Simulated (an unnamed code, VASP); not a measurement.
# Two plane-wave programs on Ti2C

POSCAR

```
Ti2C
1.0
    1.4761162702      0.8900916085      4.8379157671
   -1.5716777868      0.9006490665      4.8665503638
   -0.0386377315     -1.7868934050      4.8515221397
Ti C
2 1
Direct
    0.2496913355      0.2362156932      0.2622527162
    0.7543698795      0.7512932255      0.7547876511
    0.5125052711      0.5061852794      0.4972614912
```

INCAR.step1

```
PREC = Accurate
ENCUT = 520
ISMEAR = 0
SIGMA = 0.1
LREAL = False
LASPH = True
NELM = 60
NBANDS = 21
GGA = PE
ALGO = Normal
EDIFF = 1E-4
LWAVE = True
LCHARG = False
```

The input INCAR.step2:

```
PREC = Accurate
ENCUT = 520
EDIFF = 1E-6
ISMEAR = 0
SIGMA = 0.1
LREAL = False
LASPH = True
NELM = 60
ALGO = Normal
ISIF = 2
LWAVE = False
LCHARG = False
METAGGA = R2SCAN
LMIXTAU = True
NBANDS = 21
ISTART = 1
```

File KPOINTS:

```
regular mesh
0
Gamma
  8 8 8
```

Input for the unnamed code:

```yaml
crystal:
  lattice:
    - [1.4761162702, 0.8900916085, 4.8379157671]
    - [-1.5716777868, 0.9006490665, 4.8665503638]
    - [-0.0386377315, -1.786893405, 4.8515221397]
  atoms:
    - { symbol: Ti, position: [0.2496913355, 0.2362156932, 0.2622527162] }
    - { symbol: Ti, position: [0.7543698795, 0.7512932255, 0.7547876511] }
    - { symbol: C, position: [0.5125052711, 0.5061852794, 0.4972614912] }
basis:
  ecutwfc: 500
kpoints:
  mp_grid: { grid: [8, 8, 8] }
hamiltonian:
  xc: r2scan
scf:
  occupations: { method: gaussian, width: 0.1 }
output:
  forces: true
  stress: true
  eigenvalues: true
```

Change from the starting cell: kmesh displaced: [8, 8, 8] Gamma-centred.

Alike in both runs: task single point; functional r2SCAN; k mesh 8 × 8 × 8; occupations gaussian, width 0.1 eV; no spin polarisation.

|  | VASP | unnamed code |
| --- | --- | --- |
| version | VASP 6.6.1 | unnamed code |
| potentials or method | VASP PAW PBE potentials, release 64 (Ti_sv, C) | scalar-relativistic, plane waves, PAW |
| plane-wave cutoff (eV) | 520 | 500 |
| valence electrons in the cell | 28 | 28 |

The unnamed code gave:

```
gap on the k mesh at the Fermi level (eV)                     : none
pressure (GPa)                                                : -3.3
traceless stress, the component that is largest in VASP (GPa) : 4.18
rms of the force components (eV/Å)                            : 0.513
```

Question: Estimate VASP's values.

Answer: gap on the k mesh at the Fermi level (eV): none; pressure (GPa): -2.5; traceless stress, the component that is largest in VASP (GPa): 4.22; rms of the force components (eV/Å): 0.491.

VASP's potentials were made for PBE, not for r2SCAN. Atom by atom the forces differ by 0.036 eV/Å (rms over components). A gap of «none» marks a metal or a gap that the smearing closes.

How long it took:

- unnamed code: 35 s of wall time on 1 thread of an Arm Neoverse V1, started by `dft run input.yaml --threads 1 --pin off --max-ram 2560MiB --backend cpu --events-out ev --progress --plain --runs-dir out`.

Each run was timed once on a host shared with other jobs, which can slow it. A time includes anything else that the run computed. The unnamed code was a development build.
